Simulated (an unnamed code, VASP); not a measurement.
**HfZrSe4: VASP beside the unnamed code**

The input INCAR:

```
PREC = Accurate
ENCUT = 520
EDIFF = 1E-6
ISMEAR = 0
SIGMA = 0.1
LREAL = F
LASPH = T
NELM = 60
ALGO = Normal
ISIF = 2
LWAVE = F
LCHARG = F
GGA = PE
NBANDS = 32
```

The input KPOINTS:

```
Automatic mesh
0
Gamma
  6 6 2
```

POSCAR

```
HfZrSe4
1.0
    3.7855173000      0.0000000000      0.0000000000
   -1.8927587000      3.2783542000      0.0000000000
    0.0000000000      0.0000000000     13.9291595000
Zr Hf Se
1 1 4
Direct
    0.0000000000      0.0000000000      0.0000000000
    0.0000000000      0.0000000000      0.5000000000
    0.3333333000      0.6666667000      0.8859410000
    0.3333333000      0.6666667000      0.3872710000
    0.6666667000      0.3333333000      0.6127290000
    0.6666667000      0.3333333000      0.1140590000
```

Input for the unnamed code:

```yaml
crystal:
  lattice:
    - [3.7855173, 0.0, 0.0]
    - [-1.8927587, 3.2783542, 0.0]
    - [0.0, 0.0, 13.9291595]
  atoms:
    - { symbol: Zr, position: [0.0, 0.0, 0.0] }
    - { symbol: Hf, position: [0.0, 0.0, 0.5] }
    - { symbol: Se, position: [0.3333333, 0.6666667, 0.885941] }
    - { symbol: Se, position: [0.3333333, 0.6666667, 0.387271] }
    - { symbol: Se, position: [0.6666667, 0.3333333, 0.612729] }
    - { symbol: Se, position: [0.6666667, 0.3333333, 0.114059] }
basis:
  ecutwfc: 420
kpoints:
  mp_grid: { grid: [6, 6, 2] }
hamiltonian:
  xc: pbe
scf:
  occupations: { method: gaussian, width: 0.1 }
  lower_state_search: "off"
output:
  forces: true
  stress: true
  eigenvalues: true
```

Change from the starting cell: relaxed end of: species swapped into the ZrTaTe4 type (P-3m1, No. 164).

Alike in both runs: task single point; functional PBE; k mesh 6 × 6 × 2; occupations gaussian, width 0.1 eV; no spin polarisation.

|  | VASP | unnamed code |
| --- | --- | --- |
| version | VASP 6.6.1 | unnamed code |
| potentials or method | VASP PAW PBE potentials, release 64 (Zr_sv, Hf_pv, Se) | scalar-relativistic, plane waves, PAW |
| plane-wave cutoff (eV) | 520 | 420 |
| valence electrons in the cell | 46 | 102 |

|  | VASP | unnamed code | unnamed code less VASP |
| --- | --- | --- | --- |
| gap on the k mesh at the Fermi level (eV) | 0.42 | 0.42 | -0.001 |
| least direct gap on the mesh (eV) | 1.10 | 1.10 | 0.000 |
| pressure (GPa) | 0.0 | 0.1 | +0.10 |
| traceless stress, the component that is largest in VASP (GPa) | -0.17 | -0.18 | -0.013 |
| rms of the force components (eV/Å) | 0.019 | 0.006 | -0.0127 |

Atom by atom the forces differ by 0.016 eV/Å (rms over components). The functional is the same, so the differences come from potentials, cutoffs and numerics. VASP's potentials hold 46 valence electrons a cell and the unnamed code's 102, so a difference there can come from the potentials and not from the codes.

Spin-orbit coupling is off throughout.

How long it took:

- unnamed code: 1.3 s of wall time on 4 threads of an Intel Xeon 6975P-C (Granite Rapids), started by `dft run input.yaml --threads 4 --pin off --max-ram 8192MiB --backend cpu --events-out ev --progress --plain --runs-dir out`.

Each run was timed once on a shared host, so it is rough. A time includes anything else that the run computed. The unnamed code was a development build. These times show the scale of the cost.
